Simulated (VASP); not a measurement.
# GaAs (F-43m) in VASP: single point with PBE

Aim: the single point of GaAs with PBE.

All numbers are computed with VASP 6.6.1; they aren't measurements. Logs are shortened: lines on timing, memory, paths and dates and some standing lists are left out, and cuts for length are marked.

## 1. The cell of the first run

The structure is cubic, space group F-43m (No. 216). The conventional cell has a = 5.675 Å, b = 5.675 Å, c = 5.675 Å, α = 90.00°, β = 90.00°, γ = 90.00°. Ga (site symmetry -43m) has 4 As at 2.46 Å within 3.2 Å. Within 3.2 Å of As (site symmetry -43m) lie 4 Ga at 2.46 Å.

## 2. Single point, PBE

Contents of INCAR:

```
SYSTEM = GaAs
PREC = Accurate ; ENCUT = 500
EDIFF = 1E-6 ; ISMEAR = -1
SIGMA = 0.1 ; LREAL = .False.
LASPH = .True. ; NELM = 120
ALGO = Normal ; ISIF = 2
LWAVE = .False. ; LCHARG = .False.
GGA = PE ; NBANDS = 16
GGA_COMPAT = .False.
```

Contents of KPOINTS:

```
regular mesh
0
Gamma
  6 6 6
  0 0 0
```

Contents of POSCAR:

```
GaAs
1.0
    0.0000000000      2.8376050000      2.8376050000
    2.8376050000      0.0000000000      2.8376050000
    2.8376050000      2.8376050000      0.0000000000
Ga As
1 1
Direct
    0.0000000000      0.0000000000      0.0000000000
    0.2500000000      0.2500000000      0.2500000000
```

Potentials or basis: VASP PAW PBE potentials, release 64 (Ga_d, As).

Launch:

```sh
$ cat potpaw_PBE.64/Ga_d/POTCAR potpaw_PBE.64/As/POTCAR > POTCAR
$ mpirun -np 1 vasp_std > vasp.out
```

OUTCAR:

```text
SYSTEM = GaAs
   PREC = Accurate
   ENCUT = 500
   EDIFF = 1E-6
   ISMEAR = -1
   LREAL = .False.
   LASPH = .True.
   NELM = 120
   ISIF = 2
   GGA = PE

 ion  position               nearest neighbor table
   1  0.000  0.000  0.000-   2 2.46   2 2.46   2 2.46   2 2.46
   2  0.250  0.250  0.250-   1 2.46   1 2.46   1 2.46   1 2.46

  LATTYP: Found a face centered cubic cell.
 ALAT       =     5.6752100000

  Lattice vectors:

 A1 = (   0.0000000000,   2.8376050000,   2.8376050000)
 A2 = (   2.8376050000,   0.0000000000,   2.8376050000)
 A3 = (   2.8376050000,   2.8376050000,   0.0000000000)

Analysis of symmetry for initial positions (statically):
=====================================================================
 Subroutine PRICEL returns:
 Original cell was already a primitive cell.

 Routine SETGRP: Setting up the symmetry group for a
 face centered cubic supercell.

 Subroutine GETGRP returns: Found 24 space group operations
 (whereof 24 operations were pure point group operations)
 out of a pool of 48 trial point group operations.

The static configuration has the point symmetry T_d .

Analysis of symmetry for dynamics (positions and initial velocities):
=====================================================================
 Subroutine PRICEL returns:
 Original cell was already a primitive cell.

 Routine SETGRP: Setting up the symmetry group for a
 face centered cubic supercell.

 Subroutine GETGRP returns: Found 24 space group operations
 (whereof 24 operations were pure point group operations)
 out of a pool of 48 trial point group operations.

The dynamic configuration has the point symmetry T_d .

 Subroutine INISYM returns: Found 24 space group operations
 (whereof 24 operations are pure point group operations),
 and found     1 'primitive' translations

----------------------------------------------------------------------------------------

                                     Primitive cell

  volume of cell :      45.6968

  direct lattice vectors                    reciprocal lattice vectors
     0.000000000  2.837605000  2.837605000    -0.176204933  0.176204933  0.176204933
     2.837605000  0.000000000  2.837605000     0.176204933 -0.176204933  0.176204933
     2.837605000  2.837605000  0.000000000     0.176204933  0.176204933 -0.176204933
[... 70 lines left out ...]
   LNONCOLLINEAR =      F non collinear calculations
   LSORBIT =      F    spin-orbit coupling
   LASPH  =      T    aspherical Exc in radial PAW
   ENCUT  =  500.0 eV  36.75 Ry    6.06 a.u.   7.32  7.32  7.32*2*pi/ulx,y,z
   NELM   =    120;   NELMIN=  2; NELMDL= -5     # of ELM steps
   EDIFF  = 0.1E-05   stopping-criterion for ELM
   LREAL  =      F    real-space projection
   EDIFFG = 0.1E-04   stopping-criterion for IOM
   NSW    =      0    number of steps for IOM
   IBRION =     -1    ionic relax: 0-MD 1-quasi-New 2-CG
   NFREE  =      0    steps in history (QN), initial steepest desc. (CG)
   ISIF   =      2    stress and relaxation
   ISYM   =      2    0-nonsym 1-usesym 2-fastsym
   POTIM  = 0.5000    time-step for ionic-motion
   TEBEG  =    0.0;   TEEND  =   0.0 temperature during run
   PSTRESS=    0.0 pullay stress
   NELECT =      18.0000    total number of electrons
   NUPDOWN=      -1.0000    fix difference up-down
   EMIN   =  10.00;   EMAX   =-10.00  energy-range for DOS
   EFERMI =   0.00;   METHOD = LEGACY
   ISMEAR =    -1;   SIGMA  =   0.10  broadening in eV -4-tet -1-fermi 0-gaus
   EFERMI_NEDOS =   21; number of points for ismear=-14 and -15
   IALGO  =     38    algorithm
   IMIX   =      4    mixing-type and parameters
     AMIX     =   0.40;   BMIX     =  1.00
     AMIX_MAG =   1.60;   BMIX_MAG =  1.00
  volume/ion in A,a.u.               =      22.85       154.19
  Fermi-wavevector in a.u.,A,eV,Ry     =   1.200062  2.267789 19.594418  1.440149
  Thomas-Fermi vector in A             =   2.335908
   LORBIT       =      0    0 simple, 1 ext, 2 COOP (PROOUT), +10 PAW based schemes
   GGA     = PE    functional components
   LHFCALC =     F    Hartree Fock is set to
   AEXX    =    0.0000 exact exchange contribution
   IVDW    =     0    specifies the selected vdW correction
   LEPSILON=     F    determine dielectric tensor
   LRPA    =     F    only Hartree local field effects (RPA)
 non-spin polarized calculation
  energy-cutoff  :      500.00
  volume of cell :       45.70
 maximum number of plane-waves:      1211
 NGX is ok and might be reduce to    30

 number of electron      17.9999988 magnetization

 Free energy of the ion-electron system (eV)
  ---------------------------------------------------
  ext. energy  EPLUGINS =         0.00000000
  ---------------------------------------------------
  free energy    TOTEN  =        -8.23705618 eV

  energy without entropy =       -8.23579007  energy(sigma->0) =       -8.23642313

 E-fermi :   4.1182     XC(G=0):  -9.5325

 val. band max:        3.8337771990   @ k =   0.0000   0.0000   0.0000
 cond. band min:       4.2662336111   @ k =   0.0000   0.0000   0.0000
 fundamental gap:      0.4324564120
 Fermi energy:         4.1181928518

 k-point     1 :       0.0000    0.0000    0.0000
  band No.  band energies     occupation
      1     -10.9638      2.00000
      2     -10.9638      2.00000
      3     -10.9638      2.00000
      4     -10.8877      2.00000
      5     -10.8877      2.00000
      6      -8.8109      2.00000
[... 281 lines left out ...]
      3     -10.9205      2.00000
      4     -10.9019      2.00000
      5     -10.8808      2.00000
      6      -6.3125      2.00000
[... 8 lines left out ...]
     15      15.9647      0.00000
     16      17.0918      0.00000

------------------------ aborting loop because EDIFF is reached ----------------------------------------

  FORCE on cell =-STRESS in cart. coord.  units (eV):
  Direction    XX          YY          ZZ          XY          YZ          ZX
  --------------------------------------------------------------------------------------
  -------------------------------------------------------------------------------------
  Total        0.7476748      0.7476748      0.7476748      0.0000000      0.0000000      0.0000000
  in kB       26.2142531     26.2142531     26.2142531      0.0000000      0.0000000      0.0000000
  external PRESSURE =      26.2142531 kB  Pullay stress =       0.0000000 kB

 VOLUME and BASIS-vectors are now :
 -----------------------------------------------------------------------------
  energy-cutoff  :      500.00
  volume of cell :       45.70
      direct lattice vectors                 reciprocal lattice vectors
     0.000000000  2.837605000  2.837605000    -0.176204933  0.176204933  0.176204933
     2.837605000  0.000000000  2.837605000     0.176204933 -0.176204933  0.176204933
     2.837605000  2.837605000  0.000000000     0.176204933  0.176204933 -0.176204933

 POSITION                                       TOTAL-FORCE (eV/Angst)
 -----------------------------------------------------------------------------------
      0.00000      0.00000      0.00000         0.000000      0.000000      0.000000
      1.41880      1.41880      1.41880        -0.000000     -0.000000     -0.000000
 -----------------------------------------------------------------------------------
    total drift:                                0.000000      0.000000      0.000000

  FREE ENERGIE OF THE ION-ELECTRON SYSTEM (eV)
  ---------------------------------------------------
  free  energy   TOTEN  =        -8.2370561838 eV

  energy  without entropy=       -8.2357900697  energy(sigma->0) =       -8.23642313
```

It took 13 s on 1 thread of Intel Xeon 8481C, shared host; peak memory 0.17 GiB.

Results:

```yaml
Free_energy: -8.2371 eV
Pressure: 2.6 GPa
Band_gap_on_the_k_mesh: 0.43 eV
```

Caveat: semilocal functionals underestimate gaps, and a narrow one can read as zero. As with any semilocal functional, this PBE gap is likely too small.
